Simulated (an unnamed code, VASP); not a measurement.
Ge: VASP beside the unnamed code

POSCAR

```
Ge
1.0
    0.0000000000      2.8075542250      2.8287700000
    2.8499857750      0.0000000000      2.8287700000
    2.8499857750      2.8075542250      0.0000000000
Ge
2
Direct
    0.5000000000      0.5000000000      0.5000000000
    0.7500000000      0.7500000000      0.7500000000
```

File INCAR.step1:

```
PREC = Accurate
ENCUT = 520
ISMEAR = 0
SIGMA = 0.05
LREAL = F
LASPH = T
NELM = 80
NBANDS = 21
GGA = PE
ALGO = Normal
EDIFF = 1E-4
LWAVE = T
LCHARG = F
```

INCAR.step2

```
PREC = Accurate
ENCUT = 520
EDIFF = 1E-7
ISMEAR = 0
SIGMA = 0.05
LREAL = F
LASPH = T
NELM = 80
ALGO = Normal
ISIF = 2
LWAVE = F
LCHARG = T
METAGGA = R2SCAN
LMIXTAU = T
LELF = T
LVHAR = T
NBANDS = 21
ISTART = 1
```

File KPOINTS:

```
Automatic mesh
0
Gamma
  10 10 10
```

Input for the unnamed code:

```yaml
crystal:
  lattice:
    - [0.0, 2.807554225, 2.82877]
    - [2.849985775, 0.0, 2.82877]
    - [2.849985775, 2.807554225, 0.0]
  atoms:
    - { symbol: Ge, position: [0.5, 0.5, 0.5] }
    - { symbol: Ge, position: [0.75, 0.75, 0.75] }
basis:
  ecutwfc: 500
kpoints:
  mp_grid: { grid: [10, 10, 10] }
hamiltonian:
  xc: r2scan
scf:
  occupations: { method: gaussian, width: 0.05 }
output:
  forces: true
  stress: true
  eigenvalues: true
```

Change from the starting cell: strain +0.0075 x Voigt [1, -1, 0, 0, 0, 0], atoms carried along.

Alike in both runs: task single point; functional r2SCAN; k mesh 10 × 10 × 10; occupations gaussian, width 0.05 eV; no spin polarisation.

|  | VASP | unnamed code |
| --- | --- | --- |
| version | VASP 6.6.1 | unnamed code |
| potentials or method | VASP PAW PBE potentials, release 64 (Ge_d) | scalar-relativistic, plane waves, PAW |
| plane-wave cutoff (eV) | 520 | 500 |
| valence electrons in the cell | 28 | 28 |

```tsv
	VASP	unnamed code	unnamed code less VASP
gap on the k mesh at the Fermi level (eV)	0.34	0.38	+0.040
least direct gap on the mesh (eV)	0.34	0.38	+0.040
pressure (GPa)	0.7	0.7	-0.04
traceless stress, the component that is largest in VASP (GPa)	-0.63	-0.63	+0.001
```

VASP's potentials were made for PBE, not for r2SCAN.

Time and hardware:

|  | VASP | unnamed code |
| --- | --- | --- |
| wall time | not given | 6.1 s |
| run on | 1 core | 1 thread |
| processor | Intel Xeon 6975P-C (Granite Rapids) | Intel Xeon 6975P-C (Granite Rapids) |
| launch command | `mpirun -np 1 vasp_std > vasp.out` | `dft run input.yaml --threads 1 --pin off --max-ram 2560MiB --backend cpu --events-out ev --progress --plain --runs-dir out` |

Each run was timed once on a host shared with other jobs, which can slow it. A run may also have computed things that aren't shown. The unnamed code was a development build. These times show the scale of the cost.
